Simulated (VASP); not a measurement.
# Si4C5 in VASP: notebook, part 2 of 2

VASP 6.6.1. Earlier steps stand in the parts before.

**3. Relaxation of the atoms, LDA, collinear spin**

INCAR

```
SYSTEM = Si4C5
PREC     = Accurate       ! precision mode
ENCUT    = 520            ! plane-wave cutoff, eV
EDIFF    = 1E-6           ! SCF threshold, eV
ISMEAR   = 0              ! smearing method
SIGMA    = 0.05           ! smearing width, eV
LREAL    = .False.        ! projectors in reciprocal space
LASPH    = .True.         ! aspherical terms in the spheres
NELM     = 150            ! most SCF steps
ALGO     = Normal         ! electronic algorithm
ISIF     = 2              ! what is computed and relaxed
LWAVE    = .False.        ! write WAVECAR
LCHARG   = .False.        ! write CHGCAR
ISPIN    = 2              ! spin polarisation
MAGMOM   = 0 0 0 0 2 0 0 0 0 ! initial moments
LORBIT   = 11             ! projections on sites
LDIPOL   = .True.       
IDIPOL   = 3            
DIPOL    = 0.5 0.5 0.365
GGA      = CA             ! functional
IBRION   = 2              ! ionic algorithm
NSW      = 36             ! ionic steps
EDIFFG   = -0.025         ! ionic threshold
KPAR     = 4
```

KPOINTS

```
Automatic mesh
0
Gamma
  9 9 1
  0 0 0
```

POSCAR

```
Si4C5
1.0
    3.0563072983      0.0000000000      0.0000000000
   -1.5281536492      2.6468397621      0.0000000000
    0.0000000000      0.0000000000     23.6378374631
C Si
5 4
Selective dynamics
Direct
    0.3333333333      0.6666666667      0.1692202176  F F F
    0.6666666667      0.3333333333      0.2753282571  F F F
    0.3333333333      0.6666666667      0.3826369403  F F F
    0.6666666667      0.3333333333      0.4898183375  F F F
    0.6666666667      1.3333333333      0.5526602052  F F T
    0.6666666667      0.3333333333      0.1955786881  F F F
    0.3333333333      0.6666666667      0.3016867276  F F F
    0.6666666667      0.3333333333      0.4074705945  F F F
    0.3333333333      0.6666666667      0.5134918743  F F F
```

Potentials or basis: VASP PAW LDA potentials, release 64 (C, Si).

Run with:

```console
> cat potpaw_LDA.64/C/POTCAR potpaw_LDA.64/Si/POTCAR > POTCAR
> mpirun -np 4 vasp_std > vasp.out
```

OUTCAR:

```text
SYSTEM = Si4C5
   PREC = Accurate
   ENCUT = 520
   EDIFF = 1E-6
   ISMEAR = 0
   LREAL = .False.
   LASPH = .True.
   NELM = 150
   ISIF = 2
   ISPIN = 2
   LORBIT = 11
   GGA = CA
   IBRION = 2
   NSW = 36
   EDIFFG = -0.025

 ion  position               nearest neighbor table
   1  0.333  0.667  0.169-   6 1.87   6 1.87   6 1.87
   2  0.667  0.333  0.275-   7 1.87   7 1.87   7 1.87   6 1.89
   3  0.333  0.667  0.383-   8 1.86   8 1.86   8 1.86   7 1.91
   4  0.667  0.333  0.490-   5 1.49   9 1.85   9 1.85   9 1.85   8 1.95
   5  0.667  0.333  0.553-   4 1.49   9 1.99   9 1.99   9 1.99
   6  0.667  0.333  0.196-   1 1.87   1 1.87   1 1.87   2 1.89   7 3.07   7 3.07   7 3.07
   7  0.333  0.667  0.302-   2 1.87   2 1.87   2 1.87   3 1.91   8 3.06   8 3.06   8 3.06   6 3.07
                             6 3.07   6 3.07
   8  0.667  0.333  0.407-   3 1.86   3 1.86   3 1.86   4 1.95   7 3.06   7 3.06   7 3.06   9 3.07
                             9 3.07   9 3.07
   9  0.333  0.667  0.513-   4 1.85   4 1.85   4 1.85   5 1.99   5 1.99   5 1.99   8 3.07   8 3.07
                             8 3.07

  LATTYP: Found a hexagonal cell.
 ALAT       =     3.0563072983
 C/A-ratio  =     7.7341167481

  Lattice vectors:

 A1 = (   3.0563072983,   0.0000000000,   0.0000000000)
 A2 = (  -1.5281536492,   2.6468397621,   0.0000000000)
 A3 = (   0.0000000000,   0.0000000000,  23.6378374631)

Analysis of symmetry for initial positions (statically):
=====================================================================
 Subroutine PRICEL returns:
 Original cell was already a primitive cell.

 Routine SETGRP: Setting up the symmetry group for a
 hexagonal supercell.

 Subroutine GETGRP returns: Found  6 space group operations
 (whereof  6 operations were pure point group operations)
 out of a pool of 24 trial point group operations.

The static configuration has the point symmetry C_3v.

Analysis of symmetry for dynamics (positions and initial velocities):
=====================================================================
 Subroutine PRICEL returns:
 Original cell was already a primitive cell.

 Routine SETGRP: Setting up the symmetry group for a
 hexagonal supercell.

 Subroutine GETGRP returns: Found  6 space group operations
 (whereof  6 operations were pure point group operations)
 out of a pool of 24 trial point group operations.

[... 317 lines left out ...]

 Free energy of the ion-electron system (eV)
  ---------------------------------------------------
  ext. energy  EPLUGINS =         0.00000000
  ---------------------------------------------------
  free energy    TOTEN  =       -68.35961257 eV

  energy without entropy =      -68.35280959  energy(sigma->0) =      -68.35621108

 E-fermi :   0.9696     XC(G=0):  -6.0526

 val. band max:        0.9502010136   @ k =   0.4444   0.0000   0.0000
 cond. band min:       0.9759311563   @ k =   0.2222   0.1111   0.0000
 fundamental gap:      0.0257301427
 Fermi energy:         0.9695789954

 spin component 1

 k-point     1 :       0.0000    0.0000    0.0000
  band No.  band energies     occupation
      1     -18.1991      1.00000
      2     -15.6749      1.00000
      3     -14.2062      1.00000
      4     -11.9474      1.00000
      5     -10.6838      1.00000
      6      -7.0815      1.00000
[... 313 lines left out ...]
     23       5.9179      0.00000
     24       7.1290      0.00000
 Fermi energy:         0.9695789954

 spin component 2

 k-point     1 :       0.0000    0.0000    0.0000
  band No.  band energies     occupation
      1     -18.1787      1.00000
      2     -15.7037      1.00000
      3     -14.3081      1.00000
      4     -12.2287      1.00000
      5     -10.7145      1.00000
      6      -7.1958      1.00000
[... 313 lines left out ...]
     23       5.8136      0.00000
     24       6.9883      0.00000

------------------------ aborting loop because EDIFF is reached ----------------------------------------

 vacuum level on the upper side and lower side of the slab       (xc-potential included)        -0.247         0.018

  FORCE on cell =-STRESS in cart. coord.  units (eV):
  Direction    XX          YY          ZZ          XY          YZ          ZX
  --------------------------------------------------------------------------------------
  -------------------------------------------------------------------------------------
  Total       -1.0656424     -1.0656424      1.4539017      0.0000000      0.0000000      0.0000000
  in kB       -8.9287293     -8.9287293     12.1818493      0.0000000      0.0000000      0.0000000
  external PRESSURE =      -1.8918697 kB  Pullay stress =       0.0000000 kB
[... 24 lines left out ...]
  FREE ENERGIE OF THE ION-ELECTRON SYSTEM (eV)
  ---------------------------------------------------
  free  energy   TOTEN  =       -68.3596125675 eV

  energy  without entropy=      -68.3528095914  energy(sigma->0) =      -68.35621108

 reached required accuracy - stopping structural energy minimisation

 vacuum level on the upper side and lower side of the slab         7.068         7.337

 total charge

# of ion       s       p       d       tot
------------------------------------------
    1        0.858   1.554   0.000   2.413
    2        0.839   1.715   0.000   2.554
    3        0.835   1.725   0.000   2.561
    4        0.848   1.744   0.000   2.592
    5        0.968   1.288   0.000   2.255
    6        0.715   0.996   0.000   1.711
    7        0.715   0.980   0.000   1.695
    8        0.719   0.955   0.000   1.674
    9        0.655   0.970   0.000   1.625
--------------------------------------------------
tot          7.152  11.928   0.000  19.079

 magnetization (x)

# of ion       s       p       d       tot
------------------------------------------
    1       -0.042  -0.297   0.000  -0.339
    2       -0.007  -0.040   0.000  -0.047
    3       -0.000  -0.006   0.000  -0.006
    4       -0.000   0.005   0.000   0.004
    5        0.001   0.020   0.000   0.021
    6        0.002   0.001   0.000   0.003
    7       -0.004  -0.004   0.000  -0.008
    8        0.000  -0.000   0.000  -0.000
    9        0.002   0.001   0.000   0.003
--------------------------------------------------
tot         -0.048  -0.321   0.000  -0.369
```

OSZICAR:

```text
N       E                     dE             d eps       ncg     rms          rms(c)
DAV:   1     0.210151691865E+03    0.21015E+03   -0.15250E+04  1152   0.123E+03
DAV:   2    -0.510531184773E+02   -0.26120E+03   -0.25506E+03  1616   0.257E+02
DAV:   3    -0.752562546391E+02   -0.24203E+02   -0.23940E+02  1496   0.800E+01
[... 100 lines left out ...]
DAV:  13    -0.683596028379E+02   -0.11972E-04   -0.15894E-06  1064   0.739E-03    0.266E-03
DAV:  14    -0.683596091805E+02   -0.63426E-05   -0.62681E-07  1024   0.453E-03    0.263E-03
DAV:  15    -0.683596112479E+02   -0.20675E-05   -0.18685E-07   904   0.258E-03    0.167E-03
DAV:  16    -0.683596123029E+02   -0.10550E-05   -0.86511E-08   896   0.162E-03    0.482E-04
DAV:  17    -0.683596125675E+02   -0.26463E-06   -0.27506E-08   872   0.849E-04
   4 F= -.68359613E+02 E0= -.68356211E+02  d E =-.120362E+00  mag=    -0.7840
```

CONTCAR:

```text
Si4C5
   1.00000000000000
     3.0563072983000001    0.0000000000000000    0.0000000000000000
    -1.5281536492000001    2.6468397620999999    0.0000000000000000
     0.0000000000000000    0.0000000000000000   23.6378374630999986
  C               Si
     5     4
Selective dynamics
Direct
     0.3333333332999970    0.6666666667000030    0.1692202175999995   F   F   F
     0.6666666667000030    0.3333333332999970    0.2753282571000000   F   F   F
     0.3333333332999970    0.6666666667000030    0.3826369403000029   F   F   F
     0.6666666667000030    0.3333333332999970    0.4898183374999974   F   F   F
     0.6666666667000030    0.3333333332999970    0.5586954391238673   F   F   T
     0.6666666667000030    0.3333333332999970    0.1955786880999995   F   F   F
     0.3333333332999970    0.6666666667000030    0.3016867275999999   F   F   F
     0.6666666667000030    0.3333333332999970    0.4074705944999977   F   F   F
     0.3333333332999970    0.6666666667000030    0.5134918743000014   F   F   F

  0.00000000E+00  0.00000000E+00  0.00000000E+00
  0.00000000E+00  0.00000000E+00  0.00000000E+00
  0.00000000E+00  0.00000000E+00  0.00000000E+00
  0.00000000E+00  0.00000000E+00  0.00000000E+00
  0.00000000E+00  0.00000000E+00  0.00000000E+00
  0.00000000E+00  0.00000000E+00  0.00000000E+00
  0.00000000E+00  0.00000000E+00  0.00000000E+00
  0.00000000E+00  0.00000000E+00  0.00000000E+00
  0.00000000E+00  0.00000000E+00  0.00000000E+00
```

Wall time 1.7 min (4 MPI ranks of Intel Xeon 6975P-C (Granite Rapids), shared host); peak memory 0.33 GiB.

What came out:

```yaml
Free_energy: -68.3596 eV
Energy_gained_by_relaxing: 13.4 meV/atom
Ionic_steps: 4
Net_moment: -0.78 μB per cell
Site_moments: C -0.34, -0.05, -0.01, +0.00, +0.02; Si +0.00, -0.01, -0.00 (each value once) μB
Valence_electrons_inside_the_program's_atomic_spheres: C 2.41, 2.55, 2.56, 2.59, 2.25; Si 1.71, 1.70, 1.67, 1.62
```

The path:
| step | energy change (eV) | largest force on free atoms (eV/Å) | pressure (GPa) |
| --- | --- | --- | --- |
| 1 | 0.0000 | 1.9624 | 1.23 |
| 2 | -0.1085 | 0.4976 | 0.23 |
| 3 | -0.1190 | 0.1642 | -0.06 |
| 4 | -0.1204 | 0.0045 | -0.19 |

Final structure:
```cif
data_structure
_symmetry_space_group_name_H-M 'P 1'
_symmetry_Int_Tables_number 1
_cell_length_a 3.0563
_cell_length_b 3.0563
_cell_length_c 23.6378
_cell_angle_alpha 90.000
_cell_angle_beta 90.000
_cell_angle_gamma 120.000
_cell_volume 191.22
loop_
_atom_site_label
_atom_site_type_symbol
_atom_site_fract_x
_atom_site_fract_y
_atom_site_fract_z
_atom_site_occupancy
C1 C 0.33333 0.66667 0.16922 1
C2 C 0.66667 0.33333 0.27533 1
C3 C 0.33333 0.66667 0.38264 1
C4 C 0.66667 0.33333 0.48982 1
C5 C 0.66667 0.33333 0.55870 1
Si1 Si 0.66667 0.33333 0.19558 1
Si2 Si 0.33333 0.66667 0.30169 1
Si3 Si 0.66667 0.33333 0.40747 1
Si4 Si 0.33333 0.66667 0.51349 1
```

Levels at points of the mesh, in eV from the Fermi level:
Spin up:
| k point | band 14 | band 15 | band 16 | band 17 | band 18 | band 19 | band 20 | band 21 |
| --- | --- | --- | --- | --- | --- | --- | --- | --- |
| (0.00, 0.00, 0.00) | -1.71 | -0.48 | 0.21 | 0.21 | 0.69 | 1.29 | 1.29 | 2.98 |
Spin down:
| k point | band 15 | band 16 | band 17 | band 18 | band 19 | band 20 | band 21 | band 22 |
| --- | --- | --- | --- | --- | --- | --- | --- | --- |
| (0.00, 0.00, 0.00) | -1.18 | -0.24 | -0.24 | 0.69 | 1.33 | 1.33 | 2.99 | 3.78 |

Caveat: a moment this small can come from the mesh or the smearing.
